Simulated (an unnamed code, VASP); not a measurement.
Two plane-wave programs on SnO2

```
Sn O
1.0
    -1.99954    1.99954    5.05106
     1.99954   -1.99954    5.05106
     1.99954    1.99954   -5.05106
Sn O
2 4
Direct
  0.75000 0.25000 0.50000
  0.00000 0.00000 0.00000
  0.79637 0.79637 0.00000
  0.95363 0.45363 0.50000
  0.20363 0.20363 0.00000
  0.54637 0.04637 0.50000
```

Change from the starting cell: strain -0.0100 x Voigt [0, 0, 1, 0, 0, 0], atoms carried along.

Alike in both runs: task single point; functional r2SCAN; k mesh 10 × 10 × 10; occupations gaussian, width 0.05 eV; no spin polarisation.

|  | VASP | unnamed code |
| --- | --- | --- |
| version | VASP 6.6.1 | unnamed code |
| potentials or method | VASP PAW PBE potentials, release 64 (Sn_d, O) | scalar-relativistic, plane waves, PAW |
| plane-wave cutoff (eV) | 520 | 500 |
| valence electrons in the cell | 52 | 52 |

The unnamed code gave:

```
gap on the k mesh at the Fermi level (eV)                     : 2.48
least direct gap on the mesh (eV)                             : 2.91
pressure (GPa)                                                : 2.2
traceless stress, the component that is largest in VASP (GPa) : 1.82
rms of the force components (eV/Å)                            : 0.092
```

Task: What did VASP give for the same quantities?

Result: gap on the k mesh at the Fermi level (eV): 2.51; least direct gap on the mesh (eV): 2.93; pressure (GPa): 3.3; traceless stress, the component that is largest in VASP (GPa): 2.20; rms of the force components (eV/Å): 0.116.

VASP's potentials were made for PBE, not for r2SCAN. Atom by atom the forces differ by 0.024 eV/Å (rms over components). With one functional, cell and mesh, what is left measures potentials, basis and numerics.

Time and hardware:

- unnamed code: 24 s of wall time on 1 thread of an Intel Xeon at 2.7 GHz, started by `dft run input.yaml --threads 1 --pin off --max-ram 2560MiB --backend cpu --events-out ev --progress --plain --runs-dir out`.

Each run was timed once on a shared host, so it is rough. A run may also have computed things that aren't shown. The unnamed code was a development build. These times show the scale of the cost.
